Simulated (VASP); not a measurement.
# WBr4F2 (C2/m) in VASP: single point with PBE

Aim: the single point of WBr4F2 with PBE.

Everything below comes from runs of VASP 6.6.1. Logs are shortened: lines on timing, memory, paths and dates and some standing lists are left out, and cuts for length are marked.

## (1) The cell of the first run

Symmetry: C2/m, No. 12, monoclinic system. The conventional cell has a = 8.203 Å, b = 12.324 Å, c = 3.576 Å, α = 90.00°, β = 108.52°, γ = 90.00°. Within 3.2 Å of W (site symmetry 2/m) lie 6 Br at 2.40 to 2.60 Å. Within 3.8 Å of Br (site symmetry m) lie 2 W at 2.56 to 2.60 Å and 2 F at 3.16 Å and 7 Br at 3.51 to 3.71 Å. Br (site symmetry 2) has 4 F at 2.35 to 3.19 Å and 1 W at 2.40 Å within 3.2 Å. Within 3.2 Å of F (site symmetry -1) lie 6 Br at 2.35 to 3.19 Å.

The cell was generated, and may not be a known phase.

## (2) Single point, PBE

Contents of INCAR:

```
SYSTEM = WBr4F2
ALGO     = Normal         ! electronic algorithm
EDIFF    = 1E-6           ! SCF threshold, eV
ENCUT    = 600            ! plane-wave cutoff, eV
GGA      = PE             ! functional
GGA_COMPAT= .FALSE.      
ISIF     = 2              ! what is computed and relaxed
ISMEAR   = 0              ! smearing method
LASPH    = .TRUE.         ! aspherical terms in the spheres
LCHARG   = .TRUE.         ! write CHGCAR
LELF     = .TRUE.         ! ELF
LREAL    = .FALSE.        ! projectors in reciprocal space
LVHAR    = .TRUE.       
LWAVE    = .FALSE.        ! write WAVECAR
NBANDS   = 37             ! bands
NELM     = 120            ! most SCF steps
PREC     = Accurate       ! precision mode
SIGMA    = 0.15           ! smearing width, eV
```

Contents of KPOINTS:

```
k-points
0
G
  2 2 3
  0 0 0
```

Contents of POSCAR:

```
WBr4F2
1.0
    4.0817580433     -6.1619722240     -0.4005683983
    4.0817580433      6.1619722240     -0.4005683983
   -0.7995866186      0.0000000000      3.4859271486
W Br F
1 4 2
Direct
    0.0000000000      0.0000000000      0.0000000000
    0.2383845580      0.2383845580      0.6815638128
    0.1947724263      0.8052275737      0.0000000000
    0.7616154420      0.7616154420      0.3184361872
    0.8052275737      0.1947724263      0.0000000000
    0.0000000000      0.5000000000      0.5000000000
    0.5000000000      0.0000000000      0.5000000000
```

Potentials or basis: VASP PAW PBE potentials, release 64 (W_sv, Br, F).

Run with:

```console
cat potpaw_PBE.64/W_sv/POTCAR potpaw_PBE.64/Br/POTCAR potpaw_PBE.64/F/POTCAR > POTCAR
mpirun -np 1 vasp_std > vasp.out
```

OUTCAR:

```text
SYSTEM = WBr4F2
   EDIFF = 1E-6
   ENCUT = 600
   GGA = PE
   ISIF = 2
   ISMEAR = 0
   LASPH = .TRUE.
   LREAL = .FALSE.
   NELM = 120
   PREC = Accurate

 ion  position               nearest neighbor table
   1  0.000  0.000  0.000-   3 2.40   5 2.40   4 2.56   2 2.56   2 2.60   4 2.60
   2  0.238  0.238  0.682-   1 2.56   1 2.60
   3  0.195  0.805  0.000-   1 2.40
   4  0.762  0.762  0.318-   1 2.56   1 2.60
   5  0.805  0.195  0.000-   1 2.40
   6  0.000  0.500  0.500-
   7  0.500  0.000  0.500-

  LATTYP: Found a base centered monoclinic cell.
 ALAT       =     8.2027321706
 B/A-ratio  =     1.5024194612
 C/A-ratio  =     0.4360077147
 COS(beta)  =    -0.3176956926

  Lattice vectors:

 A1 = (   4.0817580433,  -6.1619722240,  -0.4005683983)
 A2 = (   4.0817580433,   6.1619722240,  -0.4005683983)
 A3 = (  -0.7995866186,   0.0000000000,   3.4859271486)

Analysis of symmetry for initial positions (statically):
=====================================================================
 Subroutine PRICEL returns:
 Original cell was already a primitive cell.

 Routine SETGRP: Setting up the symmetry group for a
 base centered monoclinic supercell.

 Subroutine GETGRP returns: Found  4 space group operations
 (whereof  4 operations were pure point group operations)
 out of a pool of  4 trial point group operations.

The static configuration has the point symmetry C_2h.

Analysis of symmetry for dynamics (positions and initial velocities):
=====================================================================
 Subroutine PRICEL returns:
 Original cell was already a primitive cell.

 Routine SETGRP: Setting up the symmetry group for a
 base centered monoclinic supercell.

 Subroutine GETGRP returns: Found  4 space group operations
 (whereof  4 operations were pure point group operations)
 out of a pool of  4 trial point group operations.

The dynamic configuration has the point symmetry C_2h.

 Subroutine INISYM returns: Found  4 space group operations
 (whereof  4 operations are pure point group operations),
 and found     1 'primitive' translations

----------------------------------------------------------------------------------------

                                     Primitive cell

  volume of cell :     171.4066

  direct lattice vectors                    reciprocal lattice vectors
     4.081758043 -6.161972224 -0.400568398     0.125317133 -0.081142852  0.028744692
     4.081758043  6.161972224 -0.400568398     0.125317133  0.081142852  0.028744692
    -0.799586619  0.000000000  3.485927149     0.028800420  0.000000000  0.293473841

  length of vectors
     7.402101422  7.402101422  3.576454508     0.152035534  0.152035534  0.294883638

  position of ions in fractional coordinates (direct lattice)
     0.000000000  0.000000000  0.000000000
     0.238384558  0.238384558  0.681563813
     0.194772426  0.805227574  1.000000000
     0.761615442  0.761615442  0.318436187
     0.805227574  0.194772426  1.000000000
     1.000000000  0.500000000  0.500000000
     0.500000000  1.000000000  0.500000000

  ion indices of the primitive-cell ions
   primitive index   ion index
                 1           1
                 2           2
                 3           3
                 4           4
                 5           5
                 6           6
                 7           7

----------------------------------------------------------------------------------------

 KPOINTS: k-points

Automatic generation of k-mesh.
 Grid dimensions read from file:
 generate k-points for:    2    2    3

 Generating k-lattice:

  Cartesian coordinates                     Fractional coordinates (reciprocal lattice)
     0.062658566 -0.040571426  0.014372346     0.500000000 -0.000000000  0.000000000
     0.062658566  0.040571426  0.014372346    -0.000000000  0.500000000  0.000000000
     0.009600140  0.000000000  0.097824614    -0.000000000 -0.000000000  0.333333333

  Length of vectors
     0.076017767  0.076017767  0.098294546

  Shift w.r.t. Gamma in fractional coordinates (k-lattice)
     0.000000000  0.000000000  0.000000000

 Subroutine IBZKPT returns following result:
 ===========================================

 Found      6 irreducible k-points:

 Following reciprocal coordinates:
            Coordinates               Weight
  0.000000  0.000000  0.000000      1.000000
  0.500000  0.000000 -0.000000      2.000000
  0.500000  0.500000  0.000000      1.000000
  0.000000  0.000000  0.333333      2.000000
  0.500000 -0.000000  0.333333      4.000000
  0.500000  0.500000  0.333333      2.000000
   k-points           NKPTS =      6   k-points in BZ     NKDIM =      6   number of bands    NBANDS=     37
   number of dos      NEDOS =    301   number of ions     NIONS =      7
   total plane-waves  NPLWV = 108000
   dimension x,y,z NGX =    60 NGY =   60 NGZ =   30
   dimension x,y,z NGXF=   120 NGYF=  120 NGZF=   60
   ions per type =               1   4   2
   NGX,Y,Z   is equivalent  to a cutoff of  13.48, 13.48, 13.95 a.u.
   NGXF,Y,Z  is equivalent  to a cutoff of  26.95, 26.95, 27.89 a.u.
 SYSTEM =  WBr4F2
   PREC   = accura    normal or accurate (medium, high low for compatibility)
   ISTART =      0    job   : 0-new  1-cont  2-samecut
   ICHARG =      2    charge: 1-file 2-atom 10-const
   ISPIN  =      1    spin polarized calculation?
   LNONCOLLINEAR =      F non collinear calculations
   LSORBIT =      F    spin-orbit coupling
   LASPH  =      T    aspherical Exc in radial PAW
   ENCUT  =  600.0 eV  44.10 Ry    6.64 a.u.  14.78 14.78  7.14*2*pi/ulx,y,z
   NELM   =    120;   NELMIN=  2; NELMDL= -5     # of ELM steps
   EDIFF  = 0.1E-05   stopping-criterion for ELM
   LREAL  =      F    real-space projection
   EDIFFG = 0.1E-04   stopping-criterion for IOM
   NSW    =      0    number of steps for IOM
   IBRION =     -1    ionic relax: 0-MD 1-quasi-New 2-CG
   NFREE  =      0    steps in history (QN), initial steepest desc. (CG)
   ISIF   =      2    stress and relaxation
   ISYM   =      2    0-nonsym 1-usesym 2-fastsym
   POTIM  = 0.5000    time-step for ionic-motion
   TEBEG  =    0.0;   TEEND  =   0.0 temperature during run
   PSTRESS=    0.0 pullay stress
   NELECT =      56.0000    total number of electrons
   NUPDOWN=      -1.0000    fix difference up-down
   EMIN   =  10.00;   EMAX   =-10.00  energy-range for DOS
   EFERMI =   0.00;   METHOD = LEGACY
   ISMEAR =     0;   SIGMA  =   0.15  broadening in eV -4-tet -1-fermi 0-gaus
   EFERMI_NEDOS =   21; number of points for ismear=-14 and -15
   IALGO  =     38    algorithm
   IMIX   =      4    mixing-type and parameters
     AMIX     =   0.40;   BMIX     =  1.00
     AMIX_MAG =   1.60;   BMIX_MAG =  1.00
  volume/ion in A,a.u.               =      24.49       165.24
  Fermi-wavevector in a.u.,A,eV,Ry     =   1.127531  2.130724 17.297428  1.271325
  Thomas-Fermi vector in A             =   2.264217
   LORBIT       =      0    0 simple, 1 ext, 2 COOP (PROOUT), +10 PAW based schemes
   GGA     = PE    functional components
   LHFCALC =     F    Hartree Fock is set to
   AEXX    =    0.0000 exact exchange contribution
   IVDW    =     0    specifies the selected vdW correction
   LEPSILON=     F    determine dielectric tensor
   LRPA    =     F    only Hartree local field effects (RPA)
 non-spin polarized calculation
 Gauss-broadening in eV      SIGMA  =   0.15
  energy-cutoff  :      600.00
  volume of cell :      171.41
 maximum number of plane-waves:      5735
 NGX is ok and might be reduce to    60

 number of electron      55.9999993 magnetization

 Free energy of the ion-electron system (eV)
  ---------------------------------------------------
  ext. energy  EPLUGINS =         0.00000000
  ---------------------------------------------------
  free energy    TOTEN  =       -26.53800091 eV

  energy without entropy =      -26.50599010  energy(sigma->0) =      -26.52199551

 E-fermi :   1.5662     XC(G=0):  -8.5262

 val. band max:        1.2920612938   @ k =   0.5000  -0.0000   0.3333
 cond. band min:       1.6623169441   @ k =   0.5000   0.0000  -0.0000
 fundamental gap:      0.3702556503
 Fermi energy:         1.5662022596

 k-point     1 :       0.0000    0.0000    0.0000
  band No.  band energies     occupation
      1     -73.8164      2.00000
      2     -38.2148      2.00000
      3     -37.8931      2.00000
      4     -37.8181      2.00000
      5     -19.5528      2.00000
      6     -19.4541      2.00000
[... 29 lines left out ...]
     36       7.7583      0.00000
     37       8.9054      0.00000

 k-point     2 :       0.5000    0.0000   -0.0000
  band No.  band energies     occupation
      1     -73.8164      2.00000
      2     -38.2148      2.00000
      3     -37.8931      2.00000
      4     -37.8181      2.00000
      5     -19.5043      2.00000
      6     -19.5019      2.00000
[... 29 lines left out ...]
     36       8.3836      0.00000
     37       8.8983      0.00000

 k-point     3 :       0.5000    0.5000    0.0000
  band No.  band energies     occupation
      1     -73.8164      2.00000
      2     -38.2148      2.00000
      3     -37.8931      2.00000
      4     -37.8181      2.00000
      5     -19.5470      2.00000
      6     -19.4552      2.00000
[... 29 lines left out ...]
     36       8.2502      0.00000
     37       9.3110      0.00000

 k-point     4 :       0.0000    0.0000    0.3333
  band No.  band energies     occupation
      1     -73.8153      2.00000
      2     -38.2545      2.00000
      3     -37.8896      2.00000
      4     -37.8181      2.00000
      5     -19.4663      2.00000
      6     -19.4627      2.00000
[... 29 lines left out ...]
     36       9.1598      0.00000
     37       9.4193      0.00000

 k-point     5 :       0.5000   -0.0000    0.3333
  band No.  band energies     occupation
      1     -73.8153      2.00000
      2     -38.2545      2.00000
      3     -37.8896      2.00000
      4     -37.8181      2.00000
      5     -19.4931      2.00000
      6     -19.4356      2.00000
[... 29 lines left out ...]
     36       8.8424      0.00000
     37       9.8401      0.00000

 k-point     6 :       0.5000    0.5000    0.3333
  band No.  band energies     occupation
      1     -73.8153      2.00000
      2     -38.2545      2.00000
      3     -37.8896      2.00000
      4     -37.8181      2.00000
      5     -19.4690      2.00000
      6     -19.4606      2.00000
[... 29 lines left out ...]
     36       8.6721      0.00000
     37       9.7534      0.00000

------------------------ aborting loop because EDIFF is reached ----------------------------------------

  FORCE on cell =-STRESS in cart. coord.  units (eV):
  Direction    XX          YY          ZZ          XY          YZ          ZX
  --------------------------------------------------------------------------------------
  -------------------------------------------------------------------------------------
  Total        0.4814030      0.4069701      0.0858923      0.0000000      0.0000000     -0.0919481
  in kB        4.4997850      3.8040438      0.8028548      0.0000000      0.0000000     -0.8594602
  external PRESSURE =       3.0355612 kB  Pullay stress =       0.0000000 kB

 VOLUME and BASIS-vectors are now :
 -----------------------------------------------------------------------------
  energy-cutoff  :      600.00
  volume of cell :      171.41
      direct lattice vectors                 reciprocal lattice vectors
     4.081758043 -6.161972224 -0.400568398     0.125317133 -0.081142852  0.028744692
     4.081758043  6.161972224 -0.400568398     0.125317133  0.081142852  0.028744692
    -0.799586619  0.000000000  3.485927149     0.028800420  0.000000000  0.293473841

 POSITION                                       TOTAL-FORCE (eV/Angst)
 -----------------------------------------------------------------------------------
      0.00000      0.00000      0.00000        -0.000000      0.000000     -0.000000
      1.40109      0.00000      2.18490         0.010863      0.000000      0.025620
      4.08176      3.76161     -0.40057        -0.000000     -0.001335     -0.000000
      5.96284      0.00000      0.49989        -0.010863      0.000000     -0.025620
      4.08176     -3.76161     -0.40057        -0.000000      0.001335     -0.000000
      1.64109      3.08099      1.54268        -0.000000     -0.000000     -0.000000
      1.64109     -3.08099      1.54268        -0.000000      0.000000     -0.000000
 -----------------------------------------------------------------------------------
    total drift:                               -0.000000      0.000000      0.000000

  FREE ENERGIE OF THE ION-ELECTRON SYSTEM (eV)
  ---------------------------------------------------
  free  energy   TOTEN  =       -26.5380009142 eV

  energy  without entropy=      -26.5059901019  energy(sigma->0) =      -26.52199551
```

It took 77 s on 1 thread of Intel Xeon 8481C, shared host; peak memory 0.34 GiB.

Results:

```yaml
Free_energy: -26.5380 eV
Pressure: 0.3 GPa
Largest_force: 0.028 eV/Å
Band_gap_on_the_k_mesh: zero (bands 28 and 29 overlap by 0.47 eV)
```

Forces on the atoms (eV/Å):
```
W    0.000  0.000  0.000
Br   0.011  0.000  0.026
Br   0.000 -0.001  0.000
Br  -0.011  0.000 -0.026
Br   0.000  0.001  0.000
F    0.000  0.000  0.000
F    0.000  0.000  0.000
```

Stress tensor (GPa, compression positive):
```
 0.45  0.00 -0.09
 0.00  0.38  0.00
-0.09  0.00  0.08
```

Caveat: the k points lie up to 0.62 Å⁻¹ apart; spin-orbit coupling is left out, which moves the levels of the heavy elements.

The gap in the log of VASP goes by the Fermi energy; the results here count the filled bands.